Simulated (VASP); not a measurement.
S:

```
S
1.0
     0.00000    1.99435    1.99435
     1.99435    0.00000    1.99435
     1.99435    1.99435    0.00000
S
1
Cartesian
  0.0000 0.0000 0.0000
```

This isn't the form of S at room conditions, which is orthorhombic, of S8 rings.

- Program: VASP 6.6.1
- Task: relaxation of cell and atoms
- Functional: LDA
- Potentials or basis: VASP PAW LDA potentials, release 64 (S)
- Cutoff: 500 eV
- k mesh: 10 × 10 × 10
- Occupations: fermi-dirac, width 0.1 eV
- Spin: no spin polarisation

At the start: pressure -6.9 GPa; volume 15.86 Å³/atom.

Task: How do energy, volume and symmetry change on relaxing?

Result: Over 3 steps the energy falls by 28.1 meV/atom and the volume is 14.65 Å³/atom (-7.7 %); space group Fm-3m (No. 225, to 0.1 Å) before and after.

Step by step:
```csv
step,energy change (eV),largest force (eV/Å),pressure (GPa),volume (Å³)
1,0.0000,0.0000,-6.90,15.86
2,-0.0260,0.0000,2.27,14.35
3,-0.0281,0.0000,0.02,14.65
```

Final structure:
```yaml
crystal:
  lattice:
    - [0.00000, 1.94200, 1.94200]
    - [1.94200, 0.00000, 1.94200]
    - [1.94200, 1.94200, 0.00000]
  atoms:
    - { symbol: S, position: [0.00000, 0.00000, 0.00000] }
```

Timing: the LDA cell relaxation behind this took 6.3 s of wall time on one MPI rank of Intel Xeon 8481C. Command: `mpirun -np 1 vasp_std > vasp.out`. The host was shared with other jobs.
